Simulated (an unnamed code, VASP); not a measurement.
## One calculation of ZrS2, two programs

```
CELL_PARAMETERS angstrom
3.71000 0.00000 0.00000
-1.85500 3.21295 0.00000
0.00000 0.00000 32.00000
ATOMIC_POSITIONS crystal
Zr 0.00000 0.00000 0.50000
S 0.33333 0.66667 0.54558
S 0.66667 0.33333 0.45442
```

Alike in both runs: task single point; functional PBE; dispersion D3(BJ); k mesh 9 × 9 × 1; occupations gaussian, width 0.02 eV; no spin polarisation.

|  | VASP | unnamed code |
| --- | --- | --- |
| version | VASP 6.6.1 | unnamed code |
| potentials or method | VASP PAW PBE potentials, release 64 (Zr_sv, S), cutoff 400 eV | scalar-relativistic, plane waves, PAW |
| valence electrons in the cell | 24 | 24 |

```tsv
	VASP	unnamed code	unnamed code less VASP
gap on the k mesh at the Fermi level (eV)	1.23	1.23	+0.003
least direct gap on the mesh (eV)	1.69	1.69	-0.004
rms of the force components (eV/Å)	0.140	0.144	+0.0038
```

Atom by atom the forces differ by 0.004 eV/Å (rms over components).

Run times:

- unnamed code: 6.2 s of wall time on 1 thread of an Intel Xeon Platinum 8259CL (Skylake/Cascade Lake), started by `dft run input.yaml --threads 1 --pin off --max-ram 3072MiB --backend cpu --events-out ev --progress --plain --runs-dir out`.

Each run was timed once on a host shared with other jobs, which can slow it. A run may also have computed things that aren't shown. The unnamed code was a development build. These times show the scale of the cost.
